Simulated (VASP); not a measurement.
# HgTe (F-43m) in VASP: notebook

Aim: see how the results for HgTe move with the level of theory and the settings. Levels: HSE06, PBE0, LDA. Tasks: single point.

Program: VASP 6.6.1. These are calculated values, not measurements. Logs are shortened: lines on timing, memory, paths and dates and some standing lists are left out, and cuts for length are marked.

## (1) The cell of the first run

It takes space group F-43m (No. 216, cubic). Conventional cell: a = 6.429 Å, b = 6.429 Å, c = 6.429 Å, α = 90.00°, β = 90.00°, γ = 90.00°. Hg (site symmetry -43m) has 4 Te at 2.78 Å within 3.7 Å. Within 3.7 Å of Te (site symmetry -43m) lie 4 Hg at 2.78 Å.

## (2) Single point, HSE06

Contents of POSCAR:

```
HgTe
1.0
    0.0000000000      3.2145000000      3.2145000000
    3.2145000000      0.0000000000      3.2145000000
    3.2145000000      3.2145000000      0.0000000000
Hg Te
1 1
Direct
    0.0000000000      0.0000000000      0.0000000000
    0.7500000000      0.7500000000      0.7500000000
```

Contents of INCAR.step1:

```
SYSTEM = HgTe
PREC = Accurate
ENCUT = 520
EDIFF = 1E-5
ISMEAR = -1
SIGMA = 0.05
LREAL = .False.
LASPH = .True.
NELM = 80
ALGO = Normal
ISIF = 2
LWAVE = .True.
LCHARG = .False.
NBANDS = 16
GGA = PE
```

Contents of INCAR.step2:

```
SYSTEM = HgTe
PREC = Accurate
ENCUT = 520
EDIFF = 1E-6
ISMEAR = -1
SIGMA = 0.05
LREAL = .False.
LASPH = .True.
NELM = 80
ALGO = Normal
ISIF = 2
LWAVE = .False.
LCHARG = .False.
GGA = PE
LHFCALC = .True.
HFSCREEN = 0.2079
PRECFOCK = Normal
NBANDS = 16
ISTART = 1
```

Contents of KPOINTS:

```
regular mesh
0
Gamma
  6 6 6
  0 0 0
```

Potentials or basis: VASP PAW PBE potentials, release 64 (Hg, Te).

The run is started by

```
> cat potpaw_PBE.64/Hg/POTCAR potpaw_PBE.64/Te/POTCAR > POTCAR
> cp INCAR.step1 INCAR
> mpirun -np 1 vasp_std > vasp.out
> cp INCAR.step2 INCAR
> mpirun -np 1 vasp_std > vasp.out
```

OUTCAR:

```text
SYSTEM = HgTe
   PREC = Accurate
   ENCUT = 520
   EDIFF = 1E-6
   ISMEAR = -1
   LREAL = .False.
   LASPH = .True.
   NELM = 80
   ISIF = 2
   GGA = PE
   LHFCALC = .True.
   HFSCREEN = 0.2079
   PRECFOCK = Normal
   ISTART = 1

 ion  position               nearest neighbor table
   1  0.000  0.000  0.000-   2 2.78   2 2.78   2 2.78   2 2.78
   2  0.750  0.750  0.750-   1 2.78   1 2.78   1 2.78   1 2.78

  LATTYP: Found a face centered cubic cell.
 ALAT       =     6.4290000000

  Lattice vectors:

 A1 = (   0.0000000000,   3.2145000000,   3.2145000000)
 A2 = (   3.2145000000,   0.0000000000,   3.2145000000)
 A3 = (   3.2145000000,   3.2145000000,   0.0000000000)

Analysis of symmetry for initial positions (statically):
=====================================================================
 Subroutine PRICEL returns:
 Original cell was already a primitive cell.

 Routine SETGRP: Setting up the symmetry group for a
 face centered cubic supercell.

 Subroutine GETGRP returns: Found 24 space group operations
 (whereof 24 operations were pure point group operations)
 out of a pool of 48 trial point group operations.

The static configuration has the point symmetry T_d .

Analysis of symmetry for dynamics (positions and initial velocities):
=====================================================================
 Subroutine PRICEL returns:
 Original cell was already a primitive cell.

 Routine SETGRP: Setting up the symmetry group for a
 face centered cubic supercell.

 Subroutine GETGRP returns: Found 24 space group operations
 (whereof 24 operations were pure point group operations)
 out of a pool of 48 trial point group operations.

The dynamic configuration has the point symmetry T_d .

 Subroutine INISYM returns: Found 24 space group operations
 (whereof 24 operations are pure point group operations),
 and found     1 'primitive' translations

----------------------------------------------------------------------------------------

                                     Primitive cell

  volume of cell :      66.4309

  direct lattice vectors                    reciprocal lattice vectors
     0.000000000  3.214500000  3.214500000    -0.155545186  0.155545186  0.155545186
     3.214500000  0.000000000  3.214500000     0.155545186 -0.155545186  0.155545186
     3.214500000  3.214500000  0.000000000     0.155545186  0.155545186 -0.155545186

  length of vectors
     4.545989496  4.545989496  4.545989496     0.269412165  0.269412165  0.269412165

  position of ions in fractional coordinates (direct lattice)
     0.000000000  0.000000000  0.000000000
     0.750000000  0.750000000  0.750000000

  ion indices of the primitive-cell ions
   primitive index   ion index
                 1           1
                 2           2

----------------------------------------------------------------------------------------

 KPOINTS: regular mesh

Automatic generation of k-mesh.
 Grid dimensions read from file:
 generate k-points for:    6    6    6

 Generating k-lattice:

  Cartesian coordinates                     Fractional coordinates (reciprocal lattice)
    -0.025924198  0.025924198  0.025924198     0.166666667  0.000000000  0.000000000
     0.025924198 -0.025924198  0.025924198     0.000000000  0.166666667  0.000000000
     0.025924198  0.025924198 -0.025924198     0.000000000  0.000000000  0.166666667

  Length of vectors
     0.044902027  0.044902027  0.044902027

  Shift w.r.t. Gamma in fractional coordinates (k-lattice)
     0.000000000  0.000000000  0.000000000

 Subroutine IBZKPT returns following result:
 ===========================================

 Found     16 irreducible k-points:

 Following reciprocal coordinates:
            Coordinates               Weight
  0.000000  0.000000  0.000000      1.000000
  0.166667  0.000000  0.000000      8.000000
  0.333333  0.000000  0.000000      8.000000
  0.500000  0.000000  0.000000      4.000000
  0.166667  0.166667  0.000000      6.000000
  0.333333  0.166667  0.000000     24.000000
[... 8 lines left out ...]
 -0.333333  0.333333  0.166667     24.000000
 -0.333333  0.500000  0.166667     12.000000
   k-points           NKPTS =     16   k-points in BZ     NKDIM =    216   number of bands    NBANDS=     16
   number of dos      NEDOS =    301   number of ions     NIONS =      2
   total plane-waves  NPLWV =  46656
   dimension x,y,z NGX =    36 NGY =   36 NGZ =   36
   dimension x,y,z NGXF=    72 NGYF=   72 NGZF=   72
   ions per type =               1   1
   NGX,Y,Z   is equivalent  to a cutoff of  13.17, 13.17, 13.17 a.u.
   NGXF,Y,Z  is equivalent  to a cutoff of  26.33, 26.33, 26.33 a.u.
 SYSTEM =  HgTe
   PREC   = accura    normal or accurate (medium, high low for compatibility)
   ISTART =      1    job   : 0-new  1-cont  2-samecut
   ICHARG =      0    charge: 1-file 2-atom 10-const
   ISPIN  =      1    spin polarized calculation?
   LNONCOLLINEAR =      F non collinear calculations
   LSORBIT =      F    spin-orbit coupling
   LASPH  =      T    aspherical Exc in radial PAW
   ENCUT  =  520.0 eV  38.22 Ry    6.18 a.u.   8.45  8.45  8.45*2*pi/ulx,y,z
   NELM   =     80;   NELMIN=  2; NELMDL=  0     # of ELM steps
   EDIFF  = 0.1E-05   stopping-criterion for ELM
   LREAL  =      F    real-space projection
   EDIFFG = 0.1E-04   stopping-criterion for IOM
   NSW    =      0    number of steps for IOM
   IBRION =     -1    ionic relax: 0-MD 1-quasi-New 2-CG
   NFREE  =      0    steps in history (QN), initial steepest desc. (CG)
   ISIF   =      2    stress and relaxation
   ISYM   =      3    0-nonsym 1-usesym 2-fastsym
   POTIM  = 0.5000    time-step for ionic-motion
   TEBEG  =    0.0;   TEEND  =   0.0 temperature during run
   PSTRESS=    0.0 pullay stress
   NELECT =      18.0000    total number of electrons
   NUPDOWN=      -1.0000    fix difference up-down
   EMIN   =  10.00;   EMAX   =-10.00  energy-range for DOS
   EFERMI =   0.00;   METHOD = LEGACY
   ISMEAR =    -1;   SIGMA  =   0.05  broadening in eV -4-tet -1-fermi 0-gaus
   EFERMI_NEDOS =   21; number of points for ismear=-14 and -15
   IALGO  =     38    algorithm
   IMIX   =      1    mixing-type and parameters
     AMIX     =   0.40;   BMIX     =  1.00
     AMIX_MAG =   1.60;   BMIX_MAG =  1.00
  volume/ion in A,a.u.               =      33.22       224.15
  Fermi-wavevector in a.u.,A,eV,Ry     =   1.059357  2.001894 15.268958  1.122237
  Thomas-Fermi vector in A             =   2.194699
   LORBIT       =      0    0 simple, 1 ext, 2 COOP (PROOUT), +10 PAW based schemes
   GGA     = PE    functional components
   LHFCALC =     T    Hartree Fock is set to
   PRECFOCK=normal    Normal, Fast or Accurate (Low or Medium for compatibility)
   ENCUT4O =  -1.0   cutoff for four orbital integrals eV
   NKREDX  =     1    reduce k-point grid by
   NKREDY  =     1    reduce k-point grid by
   NKREDZ  =     1    reduce k-point grid by
   AEXX    =    0.2500 exact exchange contribution
   HFSCREEN=    0.2079 screening length (either q_TF or 0.3 A-1)
   HFSCREENC=   0.2079 screening length for correlation (either q_TF or 0.3 A-1)
   ENCUTFOCK=  -1.0 apply spherical cutoff to Coloumb kernel
   IVDW    =     0    specifies the selected vdW correction
   LEPSILON=     F    determine dielectric tensor
   LRPA    =     F    only Hartree local field effects (RPA)
 non-spin polarized calculation
  energy-cutoff  :      520.00
  volume of cell :       66.43
 maximum number of plane-waves:      1820
 NGX is ok and might be reduce to    36

 number of electron      18.0000000 magnetization

 Free energy of the ion-electron system (eV)
  ---------------------------------------------------
  ext. energy  EPLUGINS =         0.00000000
  ---------------------------------------------------
  free energy    TOTEN  =        -4.70228724 eV

  energy without entropy =       -4.70124023  energy(sigma->0) =       -4.70176374

 E-fermi :   2.8599     XC(G=0):  -7.3544

 val. band max:        2.8148672450   @ k =   0.0000   0.0000   0.0000
 cond. band min:       4.1764969613   @ k =   0.5000   0.0000   0.0000
 fundamental gap:      1.3616297163
 Fermi energy:         2.8598983119

 k-point     1 :       0.0000    0.0000    0.0000
  band No.  band energies     occupation
      1     -10.3473      2.00000
      2      -5.7280      2.00000
      3      -5.7280      2.00000
      4      -5.7280      2.00000
      5      -5.1696      2.00000
      6      -5.1696      2.00000
[... 8 lines left out ...]
     15      13.3355      0.00000
     16      13.3355      0.00000

 k-point     2 :       0.1667    0.0000    0.0000
  band No.  band energies     occupation
      1     -10.1959      2.00000
      2      -5.6897      2.00000
      3      -5.6897      2.00000
      4      -5.6519      2.00000
      5      -5.1726      2.00000
      6      -5.1726      2.00000
[... 8 lines left out ...]
     15      12.2547      0.00000
     16      12.2547      0.00000

 k-point     3 :       0.3333    0.0000    0.0000
  band No.  band energies     occupation
      1      -9.8730      2.00000
      2      -5.6227      2.00000
      3      -5.6227      2.00000
      4      -5.3008      2.00000
      5      -5.1638      2.00000
      6      -5.1638      2.00000
[... 8 lines left out ...]
     15      12.6194      0.00000
     16      12.6194      0.00000

 k-point     4 :       0.5000    0.0000    0.0000
  band No.  band energies     occupation
      1      -9.7017      2.00000
      2      -5.5964      2.00000
      3      -5.5964      2.00000
      4      -5.1493      2.00000
      5      -5.1493      2.00000
      6      -4.7896      2.00000
[... 8 lines left out ...]
     15      13.9156      0.00000
     16      13.9156      0.00000
[... 172 lines left out ...]
 k-point    14 :       0.5000    0.3333    0.1667
  band No.  band energies     occupation
      1      -9.6521      2.00000
      2      -5.5388      2.00000
      3      -5.5158      2.00000
      4      -5.3077      2.00000
      5      -5.1456      2.00000
      6      -4.9512      2.00000
[... 8 lines left out ...]
     15      14.1218      0.00000
     16      14.9540      0.00000

 k-point    15 :      -0.3333    0.3333    0.1667
  band No.  band energies     occupation
      1      -9.5374      2.00000
      2      -5.5161      2.00000
      3      -5.4831      2.00000
      4      -5.2225      2.00000
      5      -5.1763      2.00000
      6      -4.5911      2.00000
[... 8 lines left out ...]
     15      14.1982      0.00000
     16      14.9281      0.00000

 k-point    16 :      -0.3333    0.5000    0.1667
  band No.  band energies     occupation
      1      -9.4804      2.00000
      2      -5.4850      2.00000
      3      -5.4302      2.00000
      4      -5.2883      2.00000
      5      -5.1511      2.00000
      6      -4.4837      2.00000
[... 8 lines left out ...]
     15      14.8124      0.00000
     16      15.0647      0.00000

------------------------ aborting loop because EDIFF is reached ----------------------------------------

  FORCE on cell =-STRESS in cart. coord.  units (eV):
  Direction    XX          YY          ZZ          XY          YZ          ZX
  --------------------------------------------------------------------------------------
  -------------------------------------------------------------------------------------
  Total        1.2277555      1.2277555      1.2277555      0.0000000      0.0000000      0.0000000
  in kB       29.6109400     29.6109400     29.6109400      0.0000000      0.0000000      0.0000000
  external PRESSURE =      29.6109400 kB  Pullay stress =       0.0000000 kB

 VOLUME and BASIS-vectors are now :
 -----------------------------------------------------------------------------
  energy-cutoff  :      520.00
  volume of cell :       66.43
      direct lattice vectors                 reciprocal lattice vectors
     0.000000000  3.214500000  3.214500000    -0.155545186  0.155545186  0.155545186
     3.214500000  0.000000000  3.214500000     0.155545186 -0.155545186  0.155545186
     3.214500000  3.214500000  0.000000000     0.155545186  0.155545186 -0.155545186

 POSITION                                       TOTAL-FORCE (eV/Angst)
 -----------------------------------------------------------------------------------
      0.00000      0.00000      0.00000        -0.000000     -0.000000     -0.000000
      4.82175      4.82175      4.82175         0.000000      0.000000      0.000000
 -----------------------------------------------------------------------------------
    total drift:                                0.000022      0.000018      0.000017

  FREE ENERGIE OF THE ION-ELECTRON SYSTEM (eV)
  ---------------------------------------------------
  free  energy   TOTEN  =        -4.7022872374 eV

  energy  without entropy=       -4.7012402329  energy(sigma->0) =       -4.70176374
```

Run time: 39 min. Hardware: 1 thread of Intel Xeon 6975P-C (Granite Rapids), shared host; peak memory 0.34 GiB.

What came out:

```
Free energy            : -4.7023 eV
Pressure               : 3.0 GPa
Band gap on the k mesh : zero (filled and empty bands touch)
```

Levels at points of the mesh, in eV from the Fermi level:
```csv
k point,band 6,band 7,band 8,band 9,band 10,band 11,band 12,band 13
"(0.00, 0.00, 0.00)",-8.03,-0.10,-0.04,-0.04,-0.04,4.91,4.91,4.91
"(0.50, 0.00, 0.00)",-7.65,-6.07,-1.15,-1.15,1.32,5.76,5.76,7.66
"(0.50, 0.50, 0.00)",-7.48,-6.01,-2.59,-2.59,2.53,2.99,9.28,10.06
```

Caveat: the PAW data sets were made with another functional, which shifts forces and pressure a little; spin-orbit coupling is left out, which moves the levels of the heavy elements.

## (3) Single point, PBE0

POSCAR is that of step 2.

Contents of INCAR.step1:

```
PREC = Accurate ; ENCUT = 520
EDIFF = 1E-5 ; ISMEAR = -1
SIGMA = 0.05 ; LREAL = False
LASPH = True ; NELM = 100
ALGO = Normal ; ISIF = 2
LWAVE = True ; LCHARG = False
NBANDS = 16 ; GGA = PE
```

Contents of INCAR.step2:

```
PREC = Accurate ; ENCUT = 520
EDIFF = 1E-6 ; ISMEAR = -1
SIGMA = 0.05 ; LREAL = False
LASPH = True ; NELM = 100
ALGO = Normal ; ISIF = 2
LWAVE = False ; LCHARG = False
GGA = PE ; LHFCALC = True
AEXX = 0.25 ; PRECFOCK = Normal
NBANDS = 16 ; ISTART = 1
```

Contents of KPOINTS:

```
regular mesh
0
Gamma
  6 6 6
```

Potentials or basis: VASP PAW PBE potentials, release 64 (Hg, Te).

The run is started by

```
> cat potpaw_PBE.64/Hg/POTCAR potpaw_PBE.64/Te/POTCAR > POTCAR
> cp INCAR.step1 INCAR
> mpirun -np 1 vasp_std > vasp.out
> cp INCAR.step2 INCAR
> mpirun -np 1 vasp_std > vasp.out
```

Run time: 43 min. Hardware: 1 thread of Intel Xeon 6975P-C (Granite Rapids), shared host; peak memory 0.24 GiB.

It converged, with:

- Free energy: -5.2273 eV
- Pressure: 2.8 GPa
- Band gap on the k mesh: 0.54 eV

Levels at points of the mesh, in eV from the valence-band top:
```csv
k point,band 7,band 8,band 9,band 10,band 11,band 12
"(0.00, 0.00, 0.00)",0.00,0.00,0.00,0.54,5.62,5.62
"(0.50, 0.00, 0.00)",-6.13,-1.14,-1.14,1.99,6.48,6.48
"(0.50, 0.50, 0.00)",-6.06,-2.60,-2.60,3.24,3.67,10.02
```

Caveat: the PAW data sets were made with another functional, which shifts forces and pressure a little; spin-orbit coupling is left out, which moves the levels of the heavy elements.

## (4) Single point, LDA

Contents of INCAR:

```
SYSTEM = HgTe
PREC = Accurate
ENCUT = 520
EDIFF = 1E-6
ISMEAR = -1
SIGMA = 0.05
LREAL = .False.
LASPH = .True.
NELM = 80
ALGO = Normal
ISIF = 2
LWAVE = .False.
LCHARG = .False.
NBANDS = 16
```

Contents of KPOINTS:

```
regular mesh
0
Gamma
  4 4 4
  0 0 0
```

POSCAR is that of step 3.

Potentials or basis: VASP PAW LDA potentials, release 64 (Hg, Te).

The run is started by

```
> cat potpaw_LDA.64/Hg/POTCAR potpaw_LDA.64/Te/POTCAR > POTCAR
> mpirun -np 1 vasp_std > vasp.out
```

Run time: 9.5 s. Hardware: 1 thread of Intel Xeon Platinum 8259CL at 2.50GHz (Skylake/Cascade Lake), shared host; peak memory 0.16 GiB.

It converged, with:

- Free energy: -4.9371 eV
- Pressure: 0.9 GPa
- Band gap on the k mesh: zero (filled and empty bands touch)

Levels at points of the mesh, in eV from the Fermi level:
```csv
k point,band 6,band 7,band 8,band 9,band 10,band 11,band 12,band 13
"(0.00, 0.00, 0.00)",-6.99,-0.88,-0.03,-0.03,-0.03,4.07,4.07,4.07
"(0.50, 0.00, 0.00)",-6.67,-5.71,-1.07,-1.07,0.55,4.88,4.88,6.57
"(0.50, 0.50, 0.00)",-6.52,-5.62,-2.41,-2.41,1.76,2.22,8.05,8.77
```

Caveat: the k points lie up to 0.42 Å⁻¹ apart; semilocal functionals underestimate gaps, and a narrow one can read as zero; spin-orbit coupling is left out, which moves the levels of the heavy elements.

## (5) The runs side by side

```csv
level,potentials or basis,k mesh,grid for exact exchange (PRECFOCK),share of exact exchange,screening parameter,gap on the mesh (eV),pressure (GPa)
HSE06,"VASP PAW PBE potentials, release 64 (Hg, Te)",6 × 6 × 6,Normal,0.25,0.2079 1/Å,none,3.0
PBE0,"VASP PAW PBE potentials, release 64 (Hg, Te)",6 × 6 × 6,Normal,0.25,-,0.54,2.8
LDA,"VASP PAW LDA potentials, release 64 (Hg, Te)",4 × 4 × 4,-,-,-,none,0.9
```

Alike in all rows: task single point; no spin polarisation; cell as given; cutoff (eV) 520; smearing fermi-dirac 0.05 eV.

Caveats: some runs use coarse meshes; spin-orbit coupling is left out, which moves the levels of the heavy elements; the PAW data sets were made with another functional, which shifts forces and pressure a little (at least some runs); semilocal functionals underestimate gaps, and a narrow one can read as zero (at least some runs).

Absolute energies hang on the potentials; compare differences alone.

The gap in the log of VASP goes by the Fermi energy; the results here count the filled bands.